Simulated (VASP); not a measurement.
Input of a VASP 6.6.1 run:

Contents of INCAR:

```
ALGO = Normal
EDIFF = 1E-7
EDIFFG = -0.04
ENCUT = 600
GGA = PS
IBRION = 2
ISIF = 3
ISMEAR = 0
LASPH = True
LCHARG = False
LREAL = False
LWAVE = False
NELM = 80
NSW = 90
PREC = Accurate
SIGMA = 0.1
```

Contents of KPOINTS:

```
k-points
0
Gamma
  6 6 6
```

POSCAR

```
Ca
1.0
    2.4164811538      1.3951560447      4.4810745805
   -2.4164811538      1.3951560447      4.4810745805
    0.0000000000     -2.7903120893      4.4810745805
Ca
2
Direct
    0.2275400000      0.2275400000      0.2275400000
    0.7724600000      0.7724600000      0.7724600000
```

Potentials or basis: VASP PAW PBE potentials, release 64 (Ca_sv).

Command:

```bash
$ cat potpaw_PBE.64/Ca_sv/POTCAR > POTCAR
$ mpirun -np 1 vasp_std > vasp.out
```

Estimate the band gap on the k mesh.

zero (bands 10 and 11 overlap by 0.16 eV).

What does it give for the space group after relaxing (to 0.1 Å)?

Fm-3m (No. 225).

Final structure:
```
Ca
1.0
     1.92692    1.11251    6.28672
    -1.92692    1.11251    6.28672
     0.00000   -2.22501    6.28672
Ca
2
Direct
  0.25006 0.25006 0.25006
  0.74994 0.74994 0.74994
```

Caveat: a cell axis changed by over 15 % at a fixed basis, so the end point is rough.

The PBEsol cell relaxation behind this (2 atoms in its input) took 30 min of wall time on one MPI rank of Intel Xeon 6975P-C (Granite Rapids). The host was shared with other jobs.
